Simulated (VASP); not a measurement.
Write the native input for VASP 6.6.1 that does the following.

```yaml
Task: single point
Functional: PBEsol
Potentials_or_basis: VASP PAW PBE potentials, release 64 (Sn_d, O)
Cutoff: 520 eV
k_mesh: 5 × 5 × 5
Occupations: fermi-dirac, width 0.05 eV
Spin: non-collinear spin, zero start, spin-orbit coupling
Starting_moments: "[[0.0, 0.0, 0.0], [0.0, 0.0, 0.0], [0.0, 0.0, 0.0], [0.0, 0.0, 0.0]] μB"
Dipole_correction: no
Further_INCAR_settings: ALGO = Normal; EDIFF = 1e-06; NBANDS = 54
```

The structure of SnO lies in POSCAR:

```
SnO
1.0
    3.8136952200      0.0000000000      0.0000000000
    0.0000000000      3.8136952200      0.0000000000
    0.0000000000      0.0000000000      4.8869133000
Sn O
2 2
Direct
    0.5000000000      0.0000000000      0.7646261400
    0.0000000000      0.5000000000      0.2353738600
    0.0000000000      0.0000000000      0.0000000000
    0.5000000000      0.5000000000      0.0000000000
```

The input as run:

INCAR

```
  ALGO = Normal
  EDIFF = 1E-6
  ENCUT = 520
  GGA = PS
  GGA_COMPAT = False
  ISIF = 2
  ISMEAR = -1
  LASPH = True
  LCHARG = False
  LNONCOLLINEAR = True
  LORBIT = 11
  LORBMOM = True
  LREAL = False
  LSORBIT = True
  LWAVE = False
  MAGMOM = 0 0 0 0 0 0 0 0 0 0 0 0
  NBANDS = 54
  NELM = 150
  PREC = Accurate
  SIGMA = 0.05
```

KPOINTS

```
k-points
0
Gamma
  5 5 5
```

Potentials or basis: VASP PAW PBE potentials, release 64 (Sn_d, O).

The run is started by

```bash
$ cat potpaw_PBE.64/Sn_d/POTCAR potpaw_PBE.64/O/POTCAR > POTCAR
$ mpirun -np 1 vasp_ncl > vasp.out
```

Results of the run:

The pressure is -0.3 GPa and the largest force is 0.156 eV/Å. The net moment is 0.00 μB per cell. The valence electrons inside the program's atomic spheres are Sn 12.13; O 4.99.

Caveat: the PAW data sets were made with another functional, which shifts forces and pressure a little.

It took 68 s on 1 thread of Intel(R) Xeon(R) 6975P-C (Granite Rapids) (shared host), peak memory 0.33 GiB.
